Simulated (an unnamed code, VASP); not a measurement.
# C: VASP beside the unnamed code

```
CELL_PARAMETERS angstrom
1.23328 -2.13604 0.00000
1.23328 2.13604 0.00000
0.00000 0.00000 8.70703
ATOMIC_POSITIONS crystal
C 0.12331 0.87669 0.79935
C 0.54335 0.45665 0.20065
C 0.87669 0.12331 0.20065
C 0.45665 0.54335 0.79935
```

Change from the starting cell: mode 1 frozen in at -0.171 Å and mode 6 at +0.427 Å (largest displacements).

Alike in both runs: task single point; functional PBE; k mesh 18 × 18 × 6; occupations gaussian, width 0.15 eV; no spin polarisation.

```csv
,VASP,unnamed code
version,VASP 6.6.1,unnamed code
potentials or method,"VASP PAW PBE potentials, release 64 (C)","scalar-relativistic, plane waves, PAW"
plane-wave cutoff (eV),520,520
valence electrons in the cell,16,16
```

The unnamed code gave:

- gap on the k mesh at the Fermi level (eV): 0.13
- least direct gap on the mesh (eV): 0.13
- pressure (GPa): 0.2
- traceless stress, the component that is largest in VASP (GPa): 0.63
- rms of the force components (eV/Å): 0.021

**Question.** What did VASP give for the same quantities?

**Answer.** gap on the k mesh at the Fermi level (eV): 0.13; least direct gap on the mesh (eV): 0.13; pressure (GPa): 0.6; traceless stress, the component that is largest in VASP (GPa): 0.22; rms of the force components (eV/Å): 0.021.

Atom by atom the forces differ by 0.000 eV/Å (rms over components). The functional is the same, so the differences come from potentials, cutoffs and numerics.

Cost of the runs:

|  | VASP | unnamed code |
| --- | --- | --- |
| wall time | not given | 8.9 s |
| run on | 1 core | 4 threads |
| processor | AMD EPYC 9R45 (Zen 5) | Intel Xeon Platinum 8259CL (Skylake/Cascade Lake) |
| launch command | `mpirun -np 1 vasp_std > vasp.out` | `dft run input.yaml --threads 4 --pin off --max-ram 8192MiB --backend cpu --events-out ev --progress --plain --runs-dir out` |

Each run was timed once on a shared host, so it is rough. A run may also have computed things that aren't shown. The unnamed code was a development build.
